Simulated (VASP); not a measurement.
# CoSi2 (Fm-3m) in VASP: notebook

Runs on CoSi2. Level: PBE. Tasks: single point, relaxation of cell and atoms.

Program: VASP 6.6.1. These are calculated values, not measurements. Logs are shortened: lines on timing, memory, paths and dates and some standing lists are left out, and cuts for length are marked.

## (1) The cell of the first run

It takes space group Fm-3m (No. 225, cubic). The conventional cell has a = 5.413 Å, b = 5.413 Å, c = 5.413 Å, α = 90.00°, β = 90.00°, γ = 90.00°. Co (site symmetry m-3m) has 8 Si at 2.34 Å within 3.1 Å. Si (site symmetry -43m) has 4 Co at 2.34 Å and 6 Si at 2.71 Å within 3.1 Å.

## (2) Single point, PBE (13.22 Å³/atom)

Contents of INCAR:

```
SYSTEM = CoSi2
ALGO = Normal
EDIFF = 1E-6
ENCUT = 520
GGA = PE
ISIF = 2
ISMEAR = 0
LASPH = .TRUE.
LCHARG = .FALSE.
LREAL = .FALSE.
LWAVE = .FALSE.
NBANDS = 16
NELM = 60
PREC = Accurate
SIGMA = 0.1
```

Contents of KPOINTS:

```
k-points
0
G
  14 14 14
  0 0 0
```

Contents of POSCAR:

```
CoSi2
1.0
    0.0000000000      2.7064575405      2.7064575405
    2.7064575405      0.0000000000      2.7064575405
    2.7064575405      2.7064575405      0.0000000000
Co Si
1 2
Direct
    0.0000000000      0.0000000000      0.0000000000
    0.2500000000      0.2500000000      0.2500000000
    0.7500000000      0.7500000000      0.7500000000
```

Potentials or basis: VASP PAW PBE potentials, release 64 (Co, Si).

Launch:

```sh
cat potpaw_PBE.64/Co/POTCAR potpaw_PBE.64/Si/POTCAR > POTCAR
mpirun -np 1 vasp_std > vasp.out
```

OUTCAR:

```text
SYSTEM = CoSi2
   EDIFF = 1E-6
   ENCUT = 520
   GGA = PE
   ISIF = 2
   ISMEAR = 0
   LASPH = .TRUE.
   LREAL = .FALSE.
   NELM = 60
   PREC = Accurate

 ion  position               nearest neighbor table
   1  0.000  0.000  0.000-   3 2.34   3 2.34   3 2.34   2 2.34   2 2.34   2 2.34   3 2.34   2 2.34

   2  0.250  0.250  0.250-   1 2.34   1 2.34   1 2.34   1 2.34   3 2.71   3 2.71   3 2.71   3 2.71
                             3 2.71   3 2.71
   3  0.750  0.750  0.750-   1 2.34   1 2.34   1 2.34   1 2.34   2 2.71   2 2.71   2 2.71   2 2.71
                             2 2.71   2 2.71

  LATTYP: Found a face centered cubic cell.
 ALAT       =     5.4129150810

  Lattice vectors:

 A1 = (   0.0000000000,   2.7064575405,   2.7064575405)
 A2 = (   2.7064575405,   0.0000000000,   2.7064575405)
 A3 = (   2.7064575405,   2.7064575405,   0.0000000000)

Analysis of symmetry for initial positions (statically):
=====================================================================
 Subroutine PRICEL returns:
 Original cell was already a primitive cell.

 Routine SETGRP: Setting up the symmetry group for a
 face centered cubic supercell.

 Subroutine GETGRP returns: Found 48 space group operations
 (whereof 48 operations were pure point group operations)
 out of a pool of 48 trial point group operations.

The static configuration has the point symmetry O_h .

Analysis of symmetry for dynamics (positions and initial velocities):
=====================================================================
 Subroutine PRICEL returns:
 Original cell was already a primitive cell.

 Routine SETGRP: Setting up the symmetry group for a
 face centered cubic supercell.

 Subroutine GETGRP returns: Found 48 space group operations
 (whereof 48 operations were pure point group operations)
 out of a pool of 48 trial point group operations.

The dynamic configuration has the point symmetry O_h .

 Subroutine INISYM returns: Found 48 space group operations
 (whereof 48 operations are pure point group operations),
 and found     1 'primitive' translations

----------------------------------------------------------------------------------------

                                     Primitive cell

  volume of cell :      39.6491

[... 88 lines left out ...]
   ENCUT  =  520.0 eV  38.22 Ry    6.18 a.u.   7.12  7.12  7.12*2*pi/ulx,y,z
   NELM   =     60;   NELMIN=  2; NELMDL= -5     # of ELM steps
   EDIFF  = 0.1E-05   stopping-criterion for ELM
   LREAL  =      F    real-space projection
   EDIFFG = 0.1E-04   stopping-criterion for IOM
   NSW    =      0    number of steps for IOM
   IBRION =     -1    ionic relax: 0-MD 1-quasi-New 2-CG
   NFREE  =      0    steps in history (QN), initial steepest desc. (CG)
   ISIF   =      2    stress and relaxation
   ISYM   =      2    0-nonsym 1-usesym 2-fastsym
   POTIM  = 0.5000    time-step for ionic-motion
   TEBEG  =    0.0;   TEEND  =   0.0 temperature during run
   PSTRESS=    0.0 pullay stress
   NELECT =      17.0000    total number of electrons
   NUPDOWN=      -1.0000    fix difference up-down
   EMIN   =  10.00;   EMAX   =-10.00  energy-range for DOS
   EFERMI =   0.00;   METHOD = LEGACY
   ISMEAR =     0;   SIGMA  =   0.10  broadening in eV -4-tet -1-fermi 0-gaus
   EFERMI_NEDOS =   21; number of points for ismear=-14 and -15
   IALGO  =     38    algorithm
   IMIX   =      4    mixing-type and parameters
     AMIX     =   0.40;   BMIX     =  1.00
     AMIX_MAG =   1.60;   BMIX_MAG =  1.00
  volume/ion in A,a.u.               =      13.22        89.19
  Fermi-wavevector in a.u.,A,eV,Ry     =   1.234468  2.332807 20.734079  1.523912
  Thomas-Fermi vector in A             =   2.369157
   LORBIT       =      0    0 simple, 1 ext, 2 COOP (PROOUT), +10 PAW based schemes
   GGA     = PE    functional components
   LHFCALC =     F    Hartree Fock is set to
   AEXX    =    0.0000 exact exchange contribution
   IVDW    =     0    specifies the selected vdW correction
   LEPSILON=     F    determine dielectric tensor
   LRPA    =     F    only Hartree local field effects (RPA)
 non-spin polarized calculation
 Gauss-broadening in eV      SIGMA  =   0.10
  energy-cutoff  :      520.00
  volume of cell :       39.65
 maximum number of plane-waves:      1090
   NGX = 15   NGY = 15   NGZ = 15

 number of electron      16.9999992 magnetization

 Free energy of the ion-electron system (eV)
  ---------------------------------------------------
  ext. energy  EPLUGINS =         0.00000000
  ---------------------------------------------------
  free energy    TOTEN  =       -19.27818709 eV

  energy without entropy =      -19.27289477  energy(sigma->0) =      -19.27554093

 E-fermi :   9.6812     XC(G=0): -11.6010

 val. band max:        9.6766721282   @ k =   0.4286   0.2143   0.0714
 cond. band min:       9.7042582216   @ k =  -0.2857   0.2143   0.0714
 fundamental gap:      0.0275860934
 Fermi energy:         9.6811971652

 k-point     1 :       0.0000    0.0000    0.0000
  band No.  band energies     occupation
      1      -3.2103      2.00000
      2       5.7337      2.00000
      3       5.7337      2.00000
      4       5.7337      2.00000
      5       7.8660      2.00000
      6       7.8660      2.00000
[... 433 lines left out ...]
      3       5.8615      2.00000
      4       5.9382      2.00000
      5       7.0569      2.00000
      6       8.0321      2.00000
[... 8 lines left out ...]
     15      17.8773      0.00000
     16      18.0890      0.00000

 [... further k-points ...]

------------------------ aborting loop because EDIFF is reached ----------------------------------------

  FORCE on cell =-STRESS in cart. coord.  units (eV):
  Direction    XX          YY          ZZ          XY          YZ          ZX
  --------------------------------------------------------------------------------------
  -------------------------------------------------------------------------------------
  Total       -1.2763824     -1.2763824     -1.2763824      0.0000000      0.0000000     -0.0000000
  in kB      -51.5771986    -51.5771986    -51.5771986      0.0000000      0.0000000     -0.0000000
  external PRESSURE =     -51.5771986 kB  Pullay stress =       0.0000000 kB

 VOLUME and BASIS-vectors are now :
 -----------------------------------------------------------------------------
  energy-cutoff  :      520.00
  volume of cell :       39.65
      direct lattice vectors                 reciprocal lattice vectors
     0.000000000  2.706457541  2.706457541    -0.184743338  0.184743338  0.184743338
     2.706457541  0.000000000  2.706457541     0.184743338 -0.184743338  0.184743338
     2.706457541  2.706457541  0.000000000     0.184743338  0.184743338 -0.184743338

 POSITION                                       TOTAL-FORCE (eV/Angst)
 -----------------------------------------------------------------------------------
      0.00000      0.00000      0.00000         0.000000      0.000000      0.000000
      1.35323      1.35323      1.35323         0.000000     -0.000000      0.000000
      4.05969      4.05969      4.05969        -0.000000     -0.000000     -0.000000
 -----------------------------------------------------------------------------------
    total drift:                               -0.000000     -0.000000      0.000000

  FREE ENERGIE OF THE ION-ELECTRON SYSTEM (eV)
  ---------------------------------------------------
  free  energy   TOTEN  =       -19.2781870932 eV

  energy  without entropy=      -19.2728947687  energy(sigma->0) =      -19.27554093
```

It took 37 s on 1 thread of Intel Xeon Platinum 8559C (Emerald Rapids), shared host; peak memory 0.2 GiB.

What came out:

| Item | Value |
| --- | --- |
| Free energy | -19.2782 eV |
| Pressure | -5.2 GPa |
| Band gap on the k mesh | zero (an odd number of electrons rules out a gap without spin polarisation) |

Caveat: the cell stands under tension; the run has no spin polarisation.

## (3) Single point, PBE (13.60 Å³/atom)

This run uses another cell than the first one, of 13.60 Å³/atom.

Contents of INCAR:

```
  PREC = Accurate
  ENCUT = 520
  EDIFF = 1E-6
  ISMEAR = 0
  SIGMA = 0.1
  LREAL = False
  LASPH = True
  NELM = 100
  ALGO = Normal
  ISIF = 2
  LWAVE = False
  LCHARG = False
  GGA = PE
  NBANDS = 16
```

Contents of KPOINTS:

```
Automatic mesh
0
Gamma
  14 14 14
```

Contents of POSCAR:

```
CoSi2
1.0
    0.0000000000      2.7324827672      2.7324827672
    2.7324827672      0.0000000000      2.7324827672
    2.7324827672      2.7324827672      0.0000000000
Co Si
1 2
Direct
    0.0000000000      0.0000000000      0.0000000000
    0.2500000000      0.2500000000      0.2500000000
    0.7500000000      0.7500000000      0.7500000000
```

Potentials or basis: VASP PAW PBE potentials, release 64 (Co, Si).

Launch:

```sh
cat potpaw_PBE.64/Co/POTCAR potpaw_PBE.64/Si/POTCAR > POTCAR
mpirun -np 1 vasp_std > vasp.out
```

Wall time 49 s (1 thread of Intel Xeon Platinum 8559C (Emerald Rapids), shared host); peak memory 0.21 GiB.

The run converged. Its results:

| Quantity | Value |
| --- | --- |
| Free energy | -19.2263 eV |
| Pressure | -9.3 GPa |
| Band gap on the k mesh | zero (an odd number of electrons rules out a gap without spin polarisation) |

Levels at points of the mesh, in eV from the Fermi level:
```tsv
k point	band 5	band 6	band 7	band 8	band 9	band 10	band 11	band 12	band 13	band 14
(0.00, 0.00, 0.00)	-1.73	-1.73	0.17	3.17	3.17	3.17	3.42	3.42	3.42	5.42
(0.50, 0.00, 0.00)	-2.04	-1.48	-1.48	-0.45	-0.45	2.49	3.22	3.22	3.84	10.08
(0.50, 0.50, 0.00)	-3.49	-1.80	-1.80	-1.75	-1.21	1.33	2.89	8.48	8.98	8.98
```

Caveat: the cell stands under tension; the run has no spin polarisation. Spin polarisation is off, so any magnetic state and its effect on volume and gap are missing.

## (4) Single point, PBE (14.11 Å³/atom)

This run uses another cell than the first one, of 14.11 Å³/atom.

Contents of INCAR:

```
PREC     = Accurate       # precision mode
ENCUT    = 520            # plane-wave cutoff, eV
EDIFF    = 1E-6           # SCF threshold, eV
ISMEAR   = 0              # smearing method
SIGMA    = 0.1            # smearing width, eV
LREAL    = F              # projectors in reciprocal space
LASPH    = T              # aspherical terms in the spheres
NELM     = 80             # most SCF steps
ALGO     = Normal         # electronic algorithm
ISIF     = 2              # what is computed and relaxed
LWAVE    = F              # write WAVECAR
LCHARG   = F              # write CHGCAR
GGA      = PE             # functional
NBANDS   = 16             # bands
```

KPOINTS is that of step 3.

Contents of POSCAR:

```
CoSi2
1.0
    0.0000000000      2.7664301236      2.7664301236
    2.7664301236      0.0000000000      2.7664301236
    2.7664301236      2.7664301236      0.0000000000
Co Si
1 2
Direct
    0.0000000000      0.0000000000      0.0000000000
    0.2500000000      0.2500000000      0.2500000000
    0.7500000000      0.7500000000      0.7500000000
```

Potentials or basis: VASP PAW PBE potentials, release 64 (Co, Si).

Launch:

```sh
cat potpaw_PBE.64/Co/POTCAR potpaw_PBE.64/Si/POTCAR > POTCAR
mpirun -np 1 vasp_std > vasp.out
```

OUTCAR:

```text
PREC = Accurate
   ENCUT = 520
   EDIFF = 1E-6
   ISMEAR = 0
   LREAL = F
   LASPH = T
   NELM = 80
   ISIF = 2
   GGA = PE

 ion  position               nearest neighbor table
   1  0.000  0.000  0.000-   3 2.40   3 2.40   3 2.40   2 2.40   3 2.40   2 2.40   2 2.40   2 2.40

   2  0.250  0.250  0.250-   1 2.40   1 2.40   1 2.40   1 2.40   3 2.77   3 2.77   3 2.77   3 2.77
                             3 2.77   3 2.77
   3  0.750  0.750  0.750-   1 2.40   1 2.40   1 2.40   1 2.40   2 2.77   2 2.77   2 2.77   2 2.77
                             2 2.77   2 2.77

[... 653 lines left out ...]
  FORCE on cell =-STRESS in cart. coord.  units (eV):
  Direction    XX          YY          ZZ          XY          YZ          ZX
  --------------------------------------------------------------------------------------
  -------------------------------------------------------------------------------------
  Total       -3.6186825     -3.6186825     -3.6186825      0.0000000      0.0000000     -0.0000000
  in kB     -136.9215973   -136.9215973   -136.9215973      0.0000000      0.0000000     -0.0000000
  external PRESSURE =    -136.9215973 kB  Pullay stress =       0.0000000 kB

 VOLUME and BASIS-vectors are now :
 -----------------------------------------------------------------------------
  energy-cutoff  :      520.00
  volume of cell :       42.34
      direct lattice vectors                 reciprocal lattice vectors
     0.000000000  2.766430124  2.766430124    -0.180738344  0.180738344  0.180738344
     2.766430124  0.000000000  2.766430124     0.180738344 -0.180738344  0.180738344
     2.766430124  2.766430124  0.000000000     0.180738344  0.180738344 -0.180738344

 POSITION                                       TOTAL-FORCE (eV/Angst)
 -----------------------------------------------------------------------------------
      0.00000      0.00000      0.00000         0.000000     -0.000000     -0.000000
      1.38322      1.38322      1.38322        -0.000000     -0.000000      0.000000
      4.14965      4.14965      4.14965         0.000000      0.000000      0.000000
 -----------------------------------------------------------------------------------
    total drift:                                0.000000     -0.000000     -0.000000

  FREE ENERGIE OF THE ION-ELECTRON SYSTEM (eV)
  ---------------------------------------------------
  free  energy   TOTEN  =       -19.1155591660 eV

  energy  without entropy=      -19.1096868542  energy(sigma->0) =      -19.11262301
```

OSZICAR:

```text
N       E                     dE             d eps       ncg     rms          rms(c)
DAV:   1     0.578419608311E+02    0.57842E+02   -0.66971E+03  3344   0.998E+02
DAV:   2    -0.173761691443E+02   -0.75218E+02   -0.67077E+02  3672   0.195E+02
DAV:   3    -0.205008179442E+02   -0.31246E+01   -0.30474E+01  4384   0.438E+01
DAV:   4    -0.205574726559E+02   -0.56655E-01   -0.56600E-01  3952   0.566E+00
DAV:   5    -0.205592371834E+02   -0.17645E-02   -0.17644E-02  4504   0.104E+00    0.135E+01
DAV:   6    -0.257862151543E+02   -0.52270E+01   -0.28898E+01  3464   0.109E+02    0.215E+01
DAV:   7    -0.191358050391E+02    0.66504E+01   -0.12812E+01  4152   0.844E+01    0.281E+00
DAV:   8    -0.191520282804E+02   -0.16223E-01   -0.10469E+00  4288   0.819E+00    0.206E+00
DAV:   9    -0.191163920907E+02    0.35636E-01   -0.13222E-01  3752   0.613E+00    0.565E-01
DAV:  10    -0.191159573295E+02    0.43476E-03   -0.10738E-02  4560   0.187E+00    0.235E-01
DAV:  11    -0.191155110874E+02    0.44624E-03   -0.17242E-03  4208   0.754E-01    0.495E-02
DAV:  12    -0.191155726711E+02   -0.61584E-04   -0.19750E-04  4216   0.111E-01    0.347E-02
DAV:  13    -0.191155590784E+02    0.13593E-04   -0.25190E-05  4584   0.881E-02    0.111E-02
DAV:  14    -0.191155591660E+02   -0.87645E-07   -0.31825E-06  3704   0.143E-02
   1 F= -.19115559E+02 E0= -.19112623E+02  d E =-.587231E-02
```

stdout:

```text
POSCAR found type information on POSCAR CoSi
 POSCAR found :  2 types and       3 ions
 scaLAPACK will be used
 LDA part: xc-table for (Slater+PW92), standard interpolation
 POSCAR, INCAR and KPOINTS ok, starting setup
 FFT: planning ... GRIDC
 FFT: planning ... GRID_SOFT
 FFT: planning ... GRID
 WAVECAR not read
 entering main loop
```

It took 44 s on 1 thread of Intel Xeon Platinum 8559C (Emerald Rapids), shared host; peak memory 0.21 GiB.

What came out:

| Property | Result |
| --- | --- |
| Free energy | -19.1156 eV |
| Pressure | -13.7 GPa |
| Band gap on the k mesh | zero (an odd number of electrons rules out a gap without spin polarisation) |

Levels at points of the mesh, in eV from the Fermi level:
| k point | band 6 | band 7 | band 8 | band 9 | band 10 | band 11 | band 12 | band 13 |
| --- | --- | --- | --- | --- | --- | --- | --- | --- |
| (0.00, 0.00, 0.00) | -1.61 | -0.15 | 3.04 | 3.04 | 3.04 | 3.41 | 3.41 | 3.41 |
| (0.50, 0.00, 0.00) | -1.38 | -1.38 | -0.42 | -0.42 | 2.37 | 3.12 | 3.12 | 3.55 |
| (0.50, 0.50, 0.00) | -1.71 | -1.71 | -1.64 | -1.13 | 1.20 | 2.88 | 8.44 | 8.64 |

Caveat: the cell stands under tension; the run has no spin polarisation. Spin polarisation is off, so any magnetic state and its effect on volume and gap are missing.

(Part 1 of 2 ends here.)
